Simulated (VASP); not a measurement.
# RaTe (P-6m2) in VASP: notebook, part 2 of 2

VASP 6.6.1.

**6. Single point, PBEsol (53.98 Å³/atom)**

This run uses another cell than the first one, of 53.98 Å³/atom.

Contents of INCAR:

```
SYSTEM = RaTe
PREC = Accurate
ENCUT = 500
EDIFF = 1E-6
ISMEAR = 0
SIGMA = 0.05
LREAL = .FALSE.
LASPH = .TRUE.
NELM = 120
ALGO = Normal
ISIF = 2
LWAVE = .FALSE.
LCHARG = .FALSE.
GGA = PS
NBANDS = 15
GGA_COMPAT = .FALSE.
```

Contents of KPOINTS:

```
Automatic mesh
0
G
  4 4 4
  0 0 0
```

Contents of POSCAR:

```
RaTe
1.0
    5.1935264103      0.0000000000      0.0000000000
   -2.5967632052      4.4977258066      0.0000000000
    0.0000000000      0.0000000000      4.6220477052
Ra Te
1 1
Direct
    0.0000000000      0.0000000000      0.0000000000
    0.6666666667      0.3333333333      0.5000000000
```

Potentials or basis: VASP PAW PBE potentials, release 64 (Ra_sv, Te).

Launch:

```bash
$ cat potpaw_PBE.64/Ra_sv/POTCAR potpaw_PBE.64/Te/POTCAR > POTCAR
$ mpirun -np 1 vasp_std > vasp.out
```

OUTCAR:

```text
SYSTEM = RaTe
   PREC = Accurate
   ENCUT = 500
   EDIFF = 1E-6
   ISMEAR = 0
   LREAL = .FALSE.
   LASPH = .TRUE.
   NELM = 120
   ISIF = 2
   GGA = PS

 ion  position               nearest neighbor table
   1  0.000  0.000  0.000-
   2  0.667  0.333  0.500-

  LATTYP: Found a hexagonal cell.
 ALAT       =     5.1935264103
 C/A-ratio  =     0.8899632620

  Lattice vectors:

 A1 = (   5.1935264103,   0.0000000000,   0.0000000000)
 A2 = (  -2.5967632052,   4.4977258066,   0.0000000000)
 A3 = (   0.0000000000,   0.0000000000,   4.6220477052)

Analysis of symmetry for initial positions (statically):
=====================================================================
 Subroutine PRICEL returns:
 Original cell was already a primitive cell.

 Routine SETGRP: Setting up the symmetry group for a
 hexagonal supercell.

 Subroutine GETGRP returns: Found 12 space group operations
 (whereof 12 operations were pure point group operations)
 out of a pool of 24 trial point group operations.

The static configuration has the point symmetry D_3h.

Analysis of symmetry for dynamics (positions and initial velocities):
=====================================================================
 Subroutine PRICEL returns:
 Original cell was already a primitive cell.

 Routine SETGRP: Setting up the symmetry group for a
 hexagonal supercell.

 Subroutine GETGRP returns: Found 12 space group operations
 (whereof 12 operations were pure point group operations)
 out of a pool of 24 trial point group operations.

The dynamic configuration has the point symmetry D_3h.

 Subroutine INISYM returns: Found 12 space group operations
 (whereof 12 operations are pure point group operations),
 and found     1 'primitive' translations

----------------------------------------------------------------------------------------

                                     Primitive cell

  volume of cell :     107.9667

  direct lattice vectors                    reciprocal lattice vectors
     5.193526410  0.000000000  0.000000000     0.192547399  0.111167292  0.000000000
    -2.596763205  4.497725807  0.000000000     0.000000000  0.222334585  0.000000000
     0.000000000  0.000000000  4.622047705     0.000000000  0.000000000  0.216354323

  length of vectors
     5.193526410  5.193526410  4.622047705     0.222334585  0.222334585  0.216354323

  position of ions in fractional coordinates (direct lattice)
     0.000000000  0.000000000  0.000000000
     0.666666667  0.333333333  0.500000000

  ion indices of the primitive-cell ions
   primitive index   ion index
                 1           1
                 2           2

----------------------------------------------------------------------------------------

 KPOINTS: Automatic mesh

Automatic generation of k-mesh.
 Grid dimensions read from file:
 generate k-points for:    4    4    4

 Generating k-lattice:

  Cartesian coordinates                     Fractional coordinates (reciprocal lattice)
     0.048136850  0.027791823  0.000000000     0.250000000  0.000000000  0.000000000
     0.000000000  0.055583646  0.000000000     0.000000000  0.250000000  0.000000000
     0.000000000  0.000000000  0.054088581     0.000000000  0.000000000  0.250000000

  Length of vectors
     0.055583646  0.055583646  0.054088581

  Shift w.r.t. Gamma in fractional coordinates (k-lattice)
     0.000000000  0.000000000  0.000000000

 Subroutine IBZKPT returns following result:
 ===========================================

 Found     12 irreducible k-points:

 Following reciprocal coordinates:
            Coordinates               Weight
  0.000000  0.000000  0.000000      1.000000
  0.250000  0.000000  0.000000      6.000000
  0.500000  0.000000  0.000000      3.000000
  0.250000  0.250000  0.000000      6.000000
  0.000000  0.000000  0.250000      2.000000
  0.250000  0.000000  0.250000     12.000000
  0.500000  0.000000  0.250000      6.000000
  0.250000  0.250000  0.250000     12.000000
  0.000000  0.000000  0.500000      1.000000
  0.250000  0.000000  0.500000      6.000000
  0.500000  0.000000  0.500000      3.000000
  0.250000  0.250000  0.500000      6.000000
   k-points           NKPTS =     12   k-points in BZ     NKDIM =     12   number of bands    NBANDS=     15
   number of dos      NEDOS =    301   number of ions     NIONS =      2
   total plane-waves  NPLWV =  57600
   dimension x,y,z NGX =    40 NGY =   40 NGZ =   36
   dimension x,y,z NGXF=    80 NGYF=   80 NGZF=   72
   ions per type =               1   1
   NGX,Y,Z   is equivalent  to a cutoff of  12.80, 12.80, 12.95 a.u.
   NGXF,Y,Z  is equivalent  to a cutoff of  25.61, 25.61, 25.90 a.u.
 SYSTEM =  RaTe
   PREC   = accura    normal or accurate (medium, high low for compatibility)
   ISTART =      0    job   : 0-new  1-cont  2-samecut
   ICHARG =      2    charge: 1-file 2-atom 10-const
   ISPIN  =      1    spin polarized calculation?
   LNONCOLLINEAR =      F non collinear calculations
   LSORBIT =      F    spin-orbit coupling
   LASPH  =      T    aspherical Exc in radial PAW
   ENCUT  =  500.0 eV  36.75 Ry    6.06 a.u.   9.47  9.47  8.43*2*pi/ulx,y,z
   NELM   =    120;   NELMIN=  2; NELMDL= -5     # of ELM steps
   EDIFF  = 0.1E-05   stopping-criterion for ELM
   LREAL  =      F    real-space projection
   EDIFFG = 0.1E-04   stopping-criterion for IOM
   NSW    =      0    number of steps for IOM
   IBRION =     -1    ionic relax: 0-MD 1-quasi-New 2-CG
   NFREE  =      0    steps in history (QN), initial steepest desc. (CG)
   ISIF   =      2    stress and relaxation
   ISYM   =      2    0-nonsym 1-usesym 2-fastsym
   POTIM  = 0.5000    time-step for ionic-motion
   TEBEG  =    0.0;   TEEND  =   0.0 temperature during run
   PSTRESS=    0.0 pullay stress
   NELECT =      16.0000    total number of electrons
   NUPDOWN=      -1.0000    fix difference up-down
   EMIN   =  10.00;   EMAX   =-10.00  energy-range for DOS
[... 5 lines left out ...]
     AMIX     =   0.40;   BMIX     =  1.00
     AMIX_MAG =   1.60;   BMIX_MAG =  1.00
  volume/ion in A,a.u.               =      53.98       364.30
  Fermi-wavevector in a.u.,A,eV,Ry     =   0.866333  1.637132 10.211622  0.750533
  Thomas-Fermi vector in A             =   1.984707
   LORBIT       =      0    0 simple, 1 ext, 2 COOP (PROOUT), +10 PAW based schemes
   GGA     = PS    functional components
   LHFCALC =     F    Hartree Fock is set to
   AEXX    =    0.0000 exact exchange contribution
   IVDW    =     0    specifies the selected vdW correction
   LEPSILON=     F    determine dielectric tensor
   LRPA    =     F    only Hartree local field effects (RPA)
 non-spin polarized calculation
 Gauss-broadening in eV      SIGMA  =   0.05
  energy-cutoff  :      500.00
  volume of cell :      107.97
 maximum number of plane-waves:      2777
 NGX is ok and might be reduce to    40
   NGX = 19   NGY = 19   NGZ = 17

 number of electron      15.9999999 magnetization

 Free energy of the ion-electron system (eV)
  ---------------------------------------------------
  ext. energy  EPLUGINS =         0.00000000
  ---------------------------------------------------
  free energy    TOTEN  =        -7.98473118 eV

  energy without entropy =       -7.98473118  energy(sigma->0) =       -7.98473118

 E-fermi :   2.3170     XC(G=0):  -7.7526

 val. band max:        2.1026114424   @ k =   0.0000   0.0000   0.0000
 cond. band min:       3.3852738644   @ k =   0.0000   0.0000   0.0000
 fundamental gap:      1.2826624220
 Fermi energy:         2.3170070057

 k-point     1 :       0.0000    0.0000    0.0000
  band No.  band energies     occupation
      1     -27.6251      2.00000
      2      -9.2642      2.00000
      3      -9.2642      2.00000
      4      -9.1579      2.00000
      5      -7.3724      2.00000
      6       1.4334      2.00000
      7       1.4334      2.00000
      8       2.1026      2.00000
      9       3.3853      0.00000
     10       3.9336      0.00000
     11       6.4962      0.00000
     12       6.4962      0.00000
     13       7.1905      0.00000
     14       7.1905      0.00000
[... 185 lines left out ...]
      2      -9.4665      2.00000
      3      -9.3546      2.00000
      4      -9.2892      2.00000
      5      -7.0567      2.00000
      6       0.5727      2.00000
      7       0.6659      2.00000
      8       1.4766      2.00000
      9       4.6010      0.00000
     10       5.9652      0.00000
     11       6.5086      0.00000
     12       7.4296      0.00000
     13       7.5174      0.00000
     14       8.7002      0.00000
     15       8.7368      0.00000

------------------------ aborting loop because EDIFF is reached ----------------------------------------

  FORCE on cell =-STRESS in cart. coord.  units (eV):
  Direction    XX          YY          ZZ          XY          YZ          ZX
  --------------------------------------------------------------------------------------
  -------------------------------------------------------------------------------------
  Total       -2.3200865     -2.3200865     -2.0714860      0.0000000      0.0000000      0.0000000
  in kB      -34.4290485    -34.4290485    -30.7399270      0.0000000      0.0000000      0.0000000
  external PRESSURE =     -33.1993413 kB  Pullay stress =       0.0000000 kB

 VOLUME and BASIS-vectors are now :
 -----------------------------------------------------------------------------
  energy-cutoff  :      500.00
  volume of cell :      107.97
      direct lattice vectors                 reciprocal lattice vectors
     5.193526410  0.000000000  0.000000000     0.192547399  0.111167292  0.000000000
    -2.596763205  4.497725807  0.000000000     0.000000000  0.222334585  0.000000000
     0.000000000  0.000000000  4.622047705     0.000000000  0.000000000  0.216354323

 POSITION                                       TOTAL-FORCE (eV/Angst)
 -----------------------------------------------------------------------------------
      0.00000      0.00000      0.00000         0.000000      0.000000      0.000000
      2.59676      1.49924      2.31102        -0.000000      0.000000      0.000000
 -----------------------------------------------------------------------------------
    total drift:                               -0.000000      0.000000      0.000000

  FREE ENERGIE OF THE ION-ELECTRON SYSTEM (eV)
  ---------------------------------------------------
  free  energy   TOTEN  =        -7.9847311774 eV

  energy  without entropy=       -7.9847311774  energy(sigma->0) =       -7.98473118
```

OSZICAR:

```text
N       E                     dE             d eps       ncg     rms          rms(c)
DAV:   1     0.983494299041E+02    0.98349E+02   -0.55141E+03   360   0.838E+02
DAV:   2     0.158842043739E+01   -0.96761E+02   -0.90140E+02   450   0.163E+02
DAV:   3    -0.805230209959E+01   -0.96407E+01   -0.95956E+01   521   0.571E+01
DAV:   4    -0.834906615279E+01   -0.29676E+00   -0.29663E+00   577   0.123E+01
DAV:   5    -0.835431345932E+01   -0.52473E-02   -0.52473E-02   562   0.125E+00    0.771E+00
DAV:   6    -0.802090336494E+01    0.33341E+00   -0.32703E-01   458   0.281E+00    0.511E+00
DAV:   7    -0.798050899521E+01    0.40394E-01   -0.32832E-01   444   0.247E+00    0.189E+00
DAV:   8    -0.798625696384E+01   -0.57480E-02   -0.76864E-02   409   0.134E+00    0.568E-01
DAV:   9    -0.798459946176E+01    0.16575E-02   -0.51994E-03   493   0.415E-01    0.310E-01
DAV:  10    -0.798439748443E+01    0.20198E-03   -0.13331E-03   423   0.176E-01    0.364E-01
DAV:  11    -0.798473007326E+01   -0.33259E-03   -0.62143E-04   402   0.124E-01    0.688E-02
DAV:  12    -0.798471566796E+01    0.14405E-04   -0.54732E-05   500   0.353E-02    0.440E-02
DAV:  13    -0.798473108745E+01   -0.15419E-04   -0.21720E-05   402   0.237E-02    0.205E-02
DAV:  14    -0.798473117742E+01   -0.89966E-07   -0.12968E-06   505   0.539E-03
   1 F= -.79847312E+01 E0= -.79847312E+01  d E =-.456244E-11
```

stdout:

```text
POSCAR found type information on POSCAR RaTe
 POSCAR found :  2 types and       2 ions
 scaLAPACK will be used
 -----------------------------------------------------------------------------
|                                                                             |
|                                                                             |
|     You enforced a specific xc type in the INCAR file but a different       |
|     I HOPE YOU KNOW WHAT YOU ARE DOING!                                     |
|                                                                             |
 -----------------------------------------------------------------------------

 LDA part: xc-table for (Slater+PW92), standard interpolation
 POSCAR, INCAR and KPOINTS ok, starting setup
 FFT: planning ... GRIDC
 FFT: planning ... GRID_SOFT
 FFT: planning ... GRID
 WAVECAR not read
 entering main loop
```

It took 35 s on 1 thread of Intel Xeon 8259CL, shared host; peak memory 0.24 GiB.

What came out:

* Free energy: -7.9847 eV
* Pressure: -3.3 GPa
* Band gap on the k mesh: 1.28 eV

Caveat: the cell stands under tension; the PAW data sets were made with another functional, which shifts forces and pressure a little; spin-orbit coupling is left out, which moves the levels of the heavy elements.

**7. The runs side by side**

```csv
cell,gap on the mesh (eV),pressure (GPa)
"a = 4.889, b = 4.889, c = 4.471 Å, angles 90.0, 90.0, 120.0°, 2 atoms",1.46,-0.5
"a = 4.846, b = 4.846, c = 4.454 Å, angles 90.0, 90.0, 120.0°, 2 atoms",1.44,0.0
"a = 4.998, b = 4.998, c = 4.503 Å, angles 90.0, 90.0, 120.0°, 2 atoms",1.47,-1.7
"a = 5.085, b = 5.085, c = 4.581 Å, angles 90.0, 90.0, 120.0°, 2 atoms",1.40,-2.6
"a = 5.194, b = 5.194, c = 4.622 Å, angles 90.0, 90.0, 120.0°, 2 atoms",1.28,-3.3
```

Alike in all rows: task single point; level PBEsol; potentials or basis VASP PAW PBE potentials, release 64 (Ra_sv, Te); no spin polarisation; k mesh 4 × 4 × 4; cutoff (eV) 500; smearing gaussian 0.05 eV.

Caveats: the PAW data sets were made with another functional, which shifts forces and pressure a little; spin-orbit coupling is left out, which moves the levels of the heavy elements; the cell stands under tension (at least some runs).

Absolute energies hang on the potentials; compare differences alone.
